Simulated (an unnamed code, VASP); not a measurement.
## MgCd3O4 in VASP and in the unnamed code

The input INCAR:

```
PREC = Accurate
ENCUT = 600
EDIFF = 1E-7
ISMEAR = 0
SIGMA = 0.1
LREAL = False
LASPH = True
NELM = 120
ALGO = Normal
ISIF = 3
LWAVE = False
LCHARG = False
GGA = PE
IBRION = 2
NSW = 100
EDIFFG = -0.01
GGA_COMPAT = False
NELMIN = 4
```

File KPOINTS:

```
regular mesh
0
Gamma
  8 8 8
```

File POSCAR:

```
MgCd3O4
1.0
    4.6810743330      0.0000000000      0.0000000000
    0.0000000000      4.6810743330      0.0000000000
    0.0000000000      0.0000000000      4.6810743330
Mg Cd O
1 3 4
Direct
    0.0000000000      0.0000000000      0.0000000000
    0.5000000000      0.0000000000      0.5000000000
    0.5000000000      0.5000000000      0.0000000000
    0.0000000000      0.5000000000      0.5000000000
    0.0000000000      0.5000000000      0.0000000000
    0.5000000000      0.5000000000      0.5000000000
    0.0000000000      0.0000000000      0.5000000000
    0.5000000000      0.0000000000      0.0000000000
```

Input for the unnamed code:

```yaml
crystal:
  lattice:
    - [4.681074333, 0.0, 0.0]
    - [0.0, 4.681074333, 0.0]
    - [0.0, 0.0, 4.681074333]
  atoms:
    - { symbol: Mg, position: [0.0, 0.0, 0.0] }
    - { symbol: Cd, position: [0.5, 0.0, 0.5] }
    - { symbol: Cd, position: [0.5, 0.5, 0.0] }
    - { symbol: Cd, position: [0.0, 0.5, 0.5] }
    - { symbol: O, position: [0.0, 0.5, 0.0] }
    - { symbol: O, position: [0.5, 0.5, 0.5] }
    - { symbol: O, position: [0.0, 0.0, 0.5] }
    - { symbol: O, position: [0.5, 0.0, 0.0] }
basis:
  ecutwfc: 420
kpoints:
  mp_grid: { grid: [8, 8, 8] }
hamiltonian:
  xc: pbe
scf:
  occupations: { method: gaussian, width: 0.1 }
output:
  forces: true
  stress: true
  eigenvalues: true
  write_density: true
  write_potential: true
  elf: true
  volumetric_format: npy
relax:
  adjacent_minimum: "off"
  f_tol: 0.01
  max_steps: 80
  cell: { stress_tol: 0.05 }
```

Alike in both runs: task relaxation of cell and atoms; functional PBE; k mesh 8 × 8 × 8; occupations gaussian, width 0.1 eV; no spin polarisation.

|  | VASP | unnamed code |
| --- | --- | --- |
| version | VASP 6.6.1 | unnamed code |
| potentials or method | VASP PAW PBE potentials, release 64 (Mg, Cd, O) | scalar-relativistic, plane waves, PAW |
| plane-wave cutoff (eV) | 600 | 420 |
| valence electrons in the cell | 62 | 94 |

```tsv
	VASP	unnamed code	unnamed code less VASP
gap on the k mesh at the Fermi level, each at its own relaxed structure (eV)	none	none	-
relaxed volume (Å³/atom)	12.89	12.81	-0.080
relaxed length of the cell vector where the two differ most in proportion (Å)	4.690	4.680	-0.0097
```

A gap of «none» marks a metal or a gap that the smearing closes. VASP's potentials hold 62 valence electrons a cell and the unnamed code's 94, so a difference there can come from the potentials and not from the codes.

Time and hardware:

|  | VASP | unnamed code |
| --- | --- | --- |
| wall time | not given | 29 s |
| run on | 1 core | 1 thread |
| processor | virtual AMD Turin | AMD EPYC 7R43 (Zen 3) |
| launch command | `mpirun -np 1 vasp_std > vasp.out` | `dft run input.yaml --threads 1 --pin off --max-ram 2560MiB --backend cpu --events-out ev --progress --plain --runs-dir out` |

Each time is that of a single run on a shared host, so it is rough. The unnamed code's time covers its whole relaxation, of 3 steps. The unnamed code was a development build.
